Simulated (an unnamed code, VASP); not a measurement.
# Two plane-wave programs on Ti

```
Ti
1.0
     3.00786    0.00000    0.00000
    -1.50393    2.60488    0.00000
     0.00000    0.00000    4.77179
Ti
2
Direct
  0.66667 0.33333 0.75000
  0.33333 0.66667 0.25000
```

Alike in both runs: task single point; functional PBEsol-based global hybrid with a share of 0.25 of exact exchange; k mesh 5 × 5 × 3; occupations fermi-dirac, width 0.05 eV; no spin polarisation.

|  | VASP | unnamed code |
| --- | --- | --- |
| version | VASP 6.6.1 | unnamed code |
| potentials or method | VASP PAW PBE potentials, release 64 (Ti_sv) | unnamed-code PAW |
| plane-wave cutoff (eV) | 520 | 420 |
| valence electrons in the cell | 24 | 24 |

```tsv
	VASP	unnamed code	unnamed code less VASP
gap on the k mesh at the Fermi level (eV)	none	none	-
pressure (GPa)	-13.3	-12.8	+0.58
traceless stress, the component that is largest in VASP (GPa)	-1.64	-1.62	+0.012
```

VASP's potentials were made for PBE, not for PBEsol-based global hybrid. A gap of «none» marks a metal or a gap that the smearing closes.

The k mesh is coarse, so the values compare programs but aren't converged.

Run times:

- unnamed code: 8.5 s of wall time on 2 threads of an Arm Neoverse V2, started by `dft run input.yaml --threads 2 --pin off --max-ram 5632MiB --backend cpu --events-out ev --progress --plain --runs-dir out`.

Each time is that of a single run on a host shared with other jobs, which can slow it. A time includes anything else that the run computed. The unnamed code was a development build.
